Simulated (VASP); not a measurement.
# SiC5 (F-43m) in VASP: further runs

Runs on SiC5. Level: PBE. Tasks: single point.

All numbers are computed with VASP 6.6.1; they aren't measurements. Logs are shortened: lines on timing, memory, paths and dates and some standing lists are left out, and cuts for length are marked.

## Step 1: The cell of the first run

It takes space group F-43m (No. 216, cubic). The conventional cell has a = 6.145 Å, b = 6.145 Å, c = 6.145 Å, α = 90.00°, β = 90.00°, γ = 90.00°. Si (site symmetry -43m) has 16 C at 2.51 to 2.66 Å within 3.3 Å. Within 3.5 Å of C (site symmetry -43m) lie 12 C at 2.64 Å and 4 Si at 2.66 Å. C (site symmetry 3m) has 3 C at 1.57 Å within 2.1 Å.

The cell was generated, and may not be a known phase.

## Step 2: Single point, PBE

The input, INCAR:

```
PREC     = Accurate       # precision mode
ENCUT    = 600            # plane-wave cutoff, eV
EDIFF    = 1E-6           # SCF threshold, eV
ISMEAR   = 0              # smearing method
SIGMA    = 0.1            # smearing width, eV
LREAL    = F              # projectors in reciprocal space
LASPH    = T              # aspherical terms in the spheres
NELM     = 120            # most SCF steps
ALGO     = Normal         # electronic algorithm
ISIF     = 2              # what is computed and relaxed
LWAVE    = F              # write WAVECAR
LCHARG   = F              # write CHGCAR
GGA      = PE             # functional
NBANDS   = 21             # bands
GGA_COMPAT= F
```

The input, KPOINTS:

```
Automatic mesh
0
Gamma
  10 10 10
```

The input, POSCAR:

```
SiC5
1.0
    0.0000000000      3.0726616516      3.0726616516
    3.0726616516      0.0000000000      3.0726616516
    3.0726616516      3.0726616516      0.0000000000
Si C
1 5
Direct
    0.0000000000      0.0000000000      0.0000000000
    0.7500000000      0.7500000000      0.7500000000
    0.3403637904      0.9789086287      0.3403637904
    0.3403637904      0.3403637904      0.9789086287
    0.3403637904      0.3403637904      0.3403637904
    0.9789086287      0.3403637904      0.3403637904
```

Potentials or basis: VASP PAW PBE potentials, release 64 (Si, C).

Run with:

```console
> cat potpaw_PBE.64/Si/POTCAR potpaw_PBE.64/C/POTCAR > POTCAR
> mpirun -np 1 vasp_std > vasp.out
```

OUTCAR:

```text
PREC = Accurate
   ENCUT = 600
   EDIFF = 1E-6
   ISMEAR = 0
   LREAL = F
   LASPH = T
   NELM = 120
   ISIF = 2
   GGA = PE

 ion  position               nearest neighbor table
   1  0.000  0.000  0.000-   3 2.51   4 2.51   6 2.51   5 2.51   5 2.51   5 2.51   4 2.51   3 2.51
                             6 2.51   3 2.51   4 2.51   6 2.51
   2  0.750  0.750  0.750-
   3  0.340  0.979  0.340-   4 1.57   5 1.57   6 1.57   1 2.51   1 2.51   1 2.51
   4  0.340  0.340  0.979-   3 1.57   5 1.57   6 1.57   1 2.51   1 2.51   1 2.51
   5  0.340  0.340  0.340-   3 1.57   4 1.57   6 1.57   1 2.51   1 2.51   1 2.51
   6  0.979  0.340  0.340-   3 1.57   4 1.57   5 1.57   1 2.51   1 2.51   1 2.51

  LATTYP: Found a face centered cubic cell.
 ALAT       =     6.1453233032

  Lattice vectors:

 A1 = (   0.0000000000,   3.0726616516,   3.0726616516)
 A2 = (   3.0726616516,   0.0000000000,   3.0726616516)
 A3 = (   3.0726616516,   3.0726616516,   0.0000000000)

Analysis of symmetry for initial positions (statically):
=====================================================================
 Subroutine PRICEL returns:
 Original cell was already a primitive cell.

 Routine SETGRP: Setting up the symmetry group for a
 face centered cubic supercell.

 Subroutine GETGRP returns: Found 24 space group operations
 (whereof 24 operations were pure point group operations)
 out of a pool of 48 trial point group operations.

The static configuration has the point symmetry T_d .

Analysis of symmetry for dynamics (positions and initial velocities):
=====================================================================
 Subroutine PRICEL returns:
 Original cell was already a primitive cell.

 Routine SETGRP: Setting up the symmetry group for a
 face centered cubic supercell.

 Subroutine GETGRP returns: Found 24 space group operations
 (whereof 24 operations were pure point group operations)
 out of a pool of 48 trial point group operations.

The dynamic configuration has the point symmetry T_d .

 Subroutine INISYM returns: Found 24 space group operations
 (whereof 24 operations are pure point group operations),
 and found     1 'primitive' translations

----------------------------------------------------------------------------------------

                                     Primitive cell

  volume of cell :      58.0195

  direct lattice vectors                    reciprocal lattice vectors
     0.000000000  3.072661652  3.072661652    -0.162725369  0.162725369  0.162725369
     3.072661652  0.000000000  3.072661652     0.162725369 -0.162725369  0.162725369
     3.072661652  3.072661652  0.000000000     0.162725369  0.162725369 -0.162725369

  length of vectors
     4.345399780  4.345399780  4.345399780     0.281848606  0.281848606  0.281848606

  position of ions in fractional coordinates (direct lattice)
     0.000000000  0.000000000  0.000000000
     0.750000000  0.750000000  0.750000000
     0.340363790  0.978908629  0.340363790
     0.340363790  0.340363790  0.978908629
     0.340363790  0.340363790  0.340363790
     0.978908629  0.340363790  0.340363790

  ion indices of the primitive-cell ions
   primitive index   ion index
                 1           1
                 2           2
                 3           3
                 4           4
                 5           5
                 6           6

----------------------------------------------------------------------------------------

 KPOINTS: Automatic mesh

Automatic generation of k-mesh.
 Grid dimensions read from file:
 generate k-points for:   10   10   10

 Generating k-lattice:

  Cartesian coordinates                     Fractional coordinates (reciprocal lattice)
    -0.016272537  0.016272537  0.016272537     0.100000000  0.000000000  0.000000000
     0.016272537 -0.016272537  0.016272537     0.000000000  0.100000000  0.000000000
     0.016272537  0.016272537 -0.016272537     0.000000000  0.000000000  0.100000000

  Length of vectors
     0.028184861  0.028184861  0.028184861

  Shift w.r.t. Gamma in fractional coordinates (k-lattice)
     0.000000000  0.000000000  0.000000000

 Subroutine IBZKPT returns following result:
 ===========================================

 Found     47 irreducible k-points:

 Following reciprocal coordinates:
            Coordinates               Weight
  0.000000  0.000000  0.000000      1.000000
  0.100000  0.000000  0.000000      8.000000
  0.200000  0.000000  0.000000      8.000000
  0.300000  0.000000  0.000000      8.000000
  0.400000  0.000000  0.000000      8.000000
  0.500000  0.000000  0.000000      4.000000
[... 16 lines left out ...]
  0.300000  0.300000  0.000000      6.000000
  0.400000  0.300000  0.000000     24.000000
 [... further k-points ...]
   k-points           NKPTS =     47   k-points in BZ     NKDIM =     47   number of bands    NBANDS=     21
   number of dos      NEDOS =    301   number of ions     NIONS =      6
   total plane-waves  NPLWV =  46656
   dimension x,y,z NGX =    36 NGY =   36 NGZ =   36
   dimension x,y,z NGXF=    72 NGYF=   72 NGZF=   72
   ions per type =               1   5
   NGX,Y,Z   is equivalent  to a cutoff of  13.77, 13.77, 13.77 a.u.
   NGXF,Y,Z  is equivalent  to a cutoff of  27.55, 27.55, 27.55 a.u.
 SYSTEM =  unknown system
   PREC   = accura    normal or accurate (medium, high low for compatibility)
   ISTART =      0    job   : 0-new  1-cont  2-samecut
   ICHARG =      2    charge: 1-file 2-atom 10-const
   ISPIN  =      1    spin polarized calculation?
   LNONCOLLINEAR =      F non collinear calculations
   LSORBIT =      F    spin-orbit coupling
   LASPH  =      T    aspherical Exc in radial PAW
   ENCUT  =  600.0 eV  44.10 Ry    6.64 a.u.   8.68  8.68  8.68*2*pi/ulx,y,z
   NELM   =    120;   NELMIN=  2; NELMDL= -5     # of ELM steps
   EDIFF  = 0.1E-05   stopping-criterion for ELM
   LREAL  =      F    real-space projection
   EDIFFG = 0.1E-04   stopping-criterion for IOM
   NSW    =      0    number of steps for IOM
   IBRION =     -1    ionic relax: 0-MD 1-quasi-New 2-CG
   NFREE  =      0    steps in history (QN), initial steepest desc. (CG)
   ISIF   =      2    stress and relaxation
   ISYM   =      2    0-nonsym 1-usesym 2-fastsym
   POTIM  = 0.5000    time-step for ionic-motion
   TEBEG  =    0.0;   TEEND  =   0.0 temperature during run
   PSTRESS=    0.0 pullay stress
   NELECT =      24.0000    total number of electrons
   NUPDOWN=      -1.0000    fix difference up-down
   EMIN   =  10.00;   EMAX   =-10.00  energy-range for DOS
   EFERMI =   0.00;   METHOD = LEGACY
   ISMEAR =     0;   SIGMA  =   0.10  broadening in eV -4-tet -1-fermi 0-gaus
   EFERMI_NEDOS =   21; number of points for ismear=-14 and -15
   IALGO  =     38    algorithm
   IMIX   =      4    mixing-type and parameters
     AMIX     =   0.40;   BMIX     =  1.00
     AMIX_MAG =   1.60;   BMIX_MAG =  1.00
  volume/ion in A,a.u.               =       9.67        65.26
  Fermi-wavevector in a.u.,A,eV,Ry     =   1.219796  2.305080 20.244137  1.487902
  Thomas-Fermi vector in A             =   2.355036
   LORBIT       =      0    0 simple, 1 ext, 2 COOP (PROOUT), +10 PAW based schemes
   GGA     = PE    functional components
   LHFCALC =     F    Hartree Fock is set to
   AEXX    =    0.0000 exact exchange contribution
   IVDW    =     0    specifies the selected vdW correction
   LEPSILON=     F    determine dielectric tensor
   LRPA    =     F    only Hartree local field effects (RPA)
 non-spin polarized calculation
 Gauss-broadening in eV      SIGMA  =   0.10
  energy-cutoff  :      600.00
  volume of cell :       58.02
 maximum number of plane-waves:      1964
   NGX = 17   NGY = 17   NGZ = 17

 number of electron      23.9999999 magnetization

 Free energy of the ion-electron system (eV)
  ---------------------------------------------------
  ext. energy  EPLUGINS =         0.00000000
  ---------------------------------------------------
  free energy    TOTEN  =       -31.51652044 eV

  energy without entropy =      -31.50061952  energy(sigma->0) =      -31.50856998

 E-fermi :   5.6733     XC(G=0): -11.3206

 val. band max:        5.6542567181   @ k =  -0.3000   0.5000   0.2000
 cond. band min:       5.6929562104   @ k =   0.1000   0.1000   0.0000
 fundamental gap:      0.0386994924
 Fermi energy:         5.6733142234

 k-point     1 :       0.0000    0.0000    0.0000
  band No.  band energies     occupation
      1     -14.7219      2.00000
      2      -5.4871      2.00000
      3      -3.2496      2.00000
      4      -3.2496      2.00000
      5      -3.2496      2.00000
      6       0.7811      2.00000
[... 13 lines left out ...]
     20      13.9858      0.00000
     21      13.9858      0.00000

 k-point     2 :       0.1000    0.0000    0.0000
  band No.  band energies     occupation
      1     -14.7000      2.00000
      2      -5.6456      2.00000
      3      -3.2731      2.00000
      4      -3.2731      2.00000
      5      -3.1098      2.00000
      6       0.5518      2.00000
[... 13 lines left out ...]
     20      13.7746      0.00000
     21      13.9967      0.00000

 k-point     3 :       0.2000    0.0000    0.0000
  band No.  band energies     occupation
      1     -14.6410      2.00000
      2      -5.9962      2.00000
      3      -3.3312      2.00000
      4      -3.3312      2.00000
      5      -2.8193      2.00000
      6      -0.0312      2.00000
[... 13 lines left out ...]
     20      13.4133      0.00000
     21      14.0254      0.00000

 k-point     4 :       0.3000    0.0000    0.0000
  band No.  band energies     occupation
      1     -14.5654      2.00000
      2      -6.3578      2.00000
      3      -3.3968      2.00000
      4      -3.3968      2.00000
      5      -2.5392      2.00000
      6      -0.6833      2.00000
[... 13 lines left out ...]
     20      13.2639      0.00000
     21      14.0614      0.00000

 k-point     5 :       0.4000    0.0000    0.0000
  band No.  band energies     occupation
      1     -14.5020      2.00000
      2      -6.6177      2.00000
      3      -3.4455      2.00000
      4      -3.4455      2.00000
      5      -2.3118      2.00000
      6      -1.2038      2.00000
[... 13 lines left out ...]
     20      13.3048      0.00000
     21      14.0909      0.00000
[... 382 lines left out ...]
     20      12.6441      0.00000
     21      14.1026      0.00000

 k-point    22 :      -0.2000    0.2000    0.0000
  band No.  band energies     occupation
      1     -14.5407      2.00000
      2      -6.2769      2.00000
      3      -4.1435      2.00000
      4      -3.3513      2.00000
      5      -2.1353      2.00000
      6      -0.7564      2.00000
[... 13 lines left out ...]
     20      12.9600      0.00000
     21      14.0210      0.00000

 k-point    23 :       0.3000    0.3000    0.0000
  band No.  band energies     occupation
      1     -14.5180      2.00000
      2      -6.0874      2.00000
      3      -3.8847      2.00000
      4      -3.8847      2.00000
      5      -3.1974      2.00000
      6       0.4827      2.00000
[... 13 lines left out ...]
     20      13.7670      0.00000
     21      13.7670      0.00000

 k-point    24 :       0.4000    0.3000    0.0000
  band No.  band energies     occupation
      1     -14.4697      2.00000
      2      -6.0921      2.00000
      3      -4.2348      2.00000
      4      -3.9661      2.00000
      5      -3.3548      2.00000
      6       0.5838      2.00000
[... 13 lines left out ...]
     20      13.5384      0.00000
     21      13.7628      0.00000

 [... further k-points ...]

------------------------ aborting loop because EDIFF is reached ----------------------------------------

  FORCE on cell =-STRESS in cart. coord.  units (eV):
  Direction    XX          YY          ZZ          XY          YZ          ZX
  --------------------------------------------------------------------------------------
  -------------------------------------------------------------------------------------
  Total        0.0934768      0.0934768      0.0934768      0.0000000     -0.0000000      0.0000000
  in kB        2.5813098      2.5813098      2.5813098      0.0000000     -0.0000000      0.0000000
  external PRESSURE =       2.5813098 kB  Pullay stress =       0.0000000 kB

 VOLUME and BASIS-vectors are now :
 -----------------------------------------------------------------------------
  energy-cutoff  :      600.00
  volume of cell :       58.02
      direct lattice vectors                 reciprocal lattice vectors
     0.000000000  3.072661652  3.072661652    -0.162725369  0.162725369  0.162725369
     3.072661652  0.000000000  3.072661652     0.162725369 -0.162725369  0.162725369
     3.072661652  3.072661652  0.000000000     0.162725369  0.162725369 -0.162725369

 POSITION                                       TOTAL-FORCE (eV/Angst)
 -----------------------------------------------------------------------------------
      0.00000      0.00000      0.00000        -0.000000      0.000000     -0.000000
      4.60899      4.60899      4.60899        -0.000000     -0.000000     -0.000000
      4.05368      2.09165      4.05368        -0.063619      0.063619     -0.063619
      4.05368      4.05368      2.09165        -0.063619     -0.063619      0.063619
      2.09165      2.09165      2.09165         0.063619      0.063619      0.063619
      2.09165      4.05368      4.05368         0.063619     -0.063619     -0.063619
 -----------------------------------------------------------------------------------
    total drift:                                0.000000      0.000000      0.000000

  FREE ENERGIE OF THE ION-ELECTRON SYSTEM (eV)
  ---------------------------------------------------
  free  energy   TOTEN  =       -31.5165204375 eV

  energy  without entropy=      -31.5006195179  energy(sigma->0) =      -31.50856998
```

Wall time 59 s (1 thread of Intel Xeon 8481C, shared host); peak memory 0.22 GiB.

Results:

```yaml
Free_energy: -31.5165 eV
Pressure: 0.3 GPa
Largest_force: 0.110 eV/Å
Band_gap_on_the_k_mesh: zero (bands 12 and 13 overlap by 1.19 eV)
```

Forces in eV/Å, atoms in the order of the input:
```
Si   0.000  0.000  0.000
C    0.000  0.000  0.000
C   -0.064  0.064 -0.064
C   -0.064 -0.064  0.064
C    0.064  0.064  0.064
C    0.064 -0.064 -0.064
```

Levels at points of the mesh, in eV from the Fermi level:
```csv
k point,band 10,band 11,band 12,band 13,band 14,band 15
"(0.00, 0.00, 0.00)",-2.27,-2.27,-1.64,-1.05,-1.05,-1.05
"(0.50, 0.00, 0.00)",-1.38,-0.76,-0.76,1.64,1.67,1.67
"(0.50, 0.50, 0.00)",-1.15,-1.09,-0.87,0.15,0.15,1.69
```

(Part 1 of 2 ends here.)

The gap in the log of VASP goes by the Fermi energy; the results here count the filled bands.